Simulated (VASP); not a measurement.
CsBr:

```xyz
2
Lattice="0.0000 4.0918 4.0918 4.0918 0.0000 4.0918 4.0918 4.0918 0.0000" Properties=species:S:1:pos:R:3 pbc="T T T"
Cs    0.0000    0.0000    0.0000
Br    2.0459    2.0459    2.0459
```

Program: VASP 6.6.1. Alike in all runs: task single point; no spin polarisation; cell as given; smearing gaussian 0.01 eV.

**Question.** Order these runs on this cell by their band gap on the k mesh, lowest first.
A. level PBE-based global hybrid with 40 % exact exchange; potentials or basis VASP PAW PBE potentials, release 64 (Cs_sv, Br); k mesh 2 × 2 × 2; cutoff (eV) 400; grid for exact exchange (PRECFOCK) Normal; share of exact exchange 0.4
B. level PBE-based screened hybrid with 40 % exact exchange; potentials or basis VASP PAW PBE potentials, release 64 (Cs_sv, Br); k mesh 2 × 2 × 2; cutoff (eV) 400; grid for exact exchange (PRECFOCK) Normal; share of exact exchange 0.4; screening parameter 0.5 1/Å
C. level PBE0; potentials or basis VASP PAW PBE potentials, release 64 (Cs_sv, Br); k mesh 2 × 2 × 2; cutoff (eV) 400; grid for exact exchange (PRECFOCK) Normal; share of exact exchange 0.25
D. level PBEsol; potentials or basis VASP PAW PBE potentials, release 64 (Cs_sv, Br); k mesh 4 × 4 × 4; cutoff (eV) 500
E. level LDA; potentials or basis VASP PAW LDA potentials, release 64 (Cs_sv, Br); k mesh 2 × 2 × 2; cutoff (eV) 500

**Answer.** E (3.75 eV), D (4.04 eV), B (4.79 eV), C (5.81 eV), A (6.94 eV).

Caveats: some runs use coarse meshes; the structure was generated, so it needn't be the stable form of CsBr; spin-orbit coupling is left out, which moves the levels of the heavy elements.

A k mesh can miss the band edges.

Timing: 5 timed runs behind this (inputs of 2 atoms) needed 7.1 to 59 s of wall time each (median 46 s), on one MPI rank of Intel Xeon Platinum 8375C (Ice Lake). For example: LDA single point, 7.1 s; PBEsol single point, 18 s; PBE0 single point, 47 s. Launch command: `mpirun -np 1 vasp_std > vasp.out`. Each time covers all that its run computed. The hosts were shared with other jobs, which can slow a run.
